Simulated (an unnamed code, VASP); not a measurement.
**Two plane-wave programs on LaY4F**

```
La Y F
1.0
     0.00000    4.04372    4.04372
     4.04372    0.00000    4.04372
     4.04372    4.04372    0.00000
La Y F
1 4 1
Direct
  0.00000 0.00000 0.00000
  0.87697 0.37434 0.37434
  0.37434 0.37434 0.37434
  0.37434 0.87697 0.37434
  0.37434 0.37434 0.87697
  0.75000 0.75000 0.75000
```

Change from the starting cell: species swapped into the LuCdNi4 type (F-43m, No. 216).

Alike in both runs: task relaxation of cell and atoms; functional PBE; k mesh 4 × 4 × 4; occupations gaussian, width 0.1 eV; no spin polarisation.

```csv
,VASP,unnamed code
version,VASP 6.6.1,unnamed code
potentials or method,"VASP PAW PBE potentials, release 64 (La, Y_sv, F), cutoff 600 eV","scalar-relativistic, plane waves, PAW"
valence electrons in the cell,62,62
```

|  | VASP | unnamed code | unnamed code less VASP |
| --- | --- | --- | --- |
| gap on the k mesh at the Fermi level, each at its own relaxed structure (eV) | none | none | - |
| relaxed volume (Å³/atom) | 34.43 | 35.00 | +0.565 |
| relaxed cell length with the largest relative difference (Å) | 6.636 | 6.672 | +0.0361 |

A gap of «none» marks a metal or a gap that the smearing closes.

Spin-orbit coupling is off throughout. Noted on VASP's run: the volume moved by over 15 %.

Time and hardware:

|  | VASP | unnamed code |
| --- | --- | --- |
| wall time | not given | 42 s |
| run on | 1 core | 1 thread |
| processor | AMD EPYC 7R13 | Arm Neoverse V2 |
| launch command | `mpirun -np 1 vasp_std > vasp.out` | `dft run input.yaml --threads 1 --pin off --max-ram 2560MiB --backend cpu --events-out ev --progress --plain --runs-dir out` |

Each run was timed once on a host shared with other jobs, which can slow it. The unnamed code's time covers its whole relaxation, of 8 steps. The unnamed code was a development build. These times show the scale of the cost.
